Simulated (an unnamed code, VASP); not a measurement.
**Two plane-wave programs on B3C**

```
CELL_PARAMETERS angstrom
2.90498 0.00000 0.00000
0.00000 2.90498 0.00000
0.00000 0.00000 2.90498
ATOMIC_POSITIONS crystal
B 0.00000 0.50000 0.50000
B 0.50000 0.00000 0.50000
B 0.50000 0.50000 0.00000
C 0.00000 0.00000 0.00000
```

Change from the starting cell: species swapped into the SmIn3 type (Pm-3m, No. 221).

Alike in both runs: task relaxation of cell and atoms; functional PBE; k mesh 16 × 16 × 16; occupations gaussian, width 0.1 eV; no spin polarisation.

|  | VASP | unnamed code |
| --- | --- | --- |
| version | VASP 6.6.1 | unnamed code |
| potentials or method | VASP PAW PBE potentials, release 64 (B, C) | scalar-relativistic, plane waves, PAW |
| plane-wave cutoff (eV) | 600 | 420 |
| valence electrons in the cell | 13 | 13 |

|  | VASP | unnamed code | unnamed code less VASP |
| --- | --- | --- | --- |
| gap on the k mesh at the Fermi level, each at its own relaxed structure (eV) | none | none | - |
| relaxed volume (Å³/atom) | 6.15 | 6.15 | 0.000 |
| relaxed length of the cell vector where the two differ most in proportion (Å) | 2.909 | 2.909 | +0.0001 |

A gap of «none» marks a metal or a gap that the smearing closes.

Cost of the runs:

- unnamed code: 9.3 s of wall time on 1 thread of an Arm Neoverse V2, started by `dft run input.yaml --threads 1 --pin off --max-ram 2560MiB --backend cpu --events-out ev --progress --plain --runs-dir out`.

Each time is that of a single run on a shared host, so it is rough. The unnamed code's time covers its whole relaxation, of 4 steps. The unnamed code was a development build. These times show the scale of the cost.
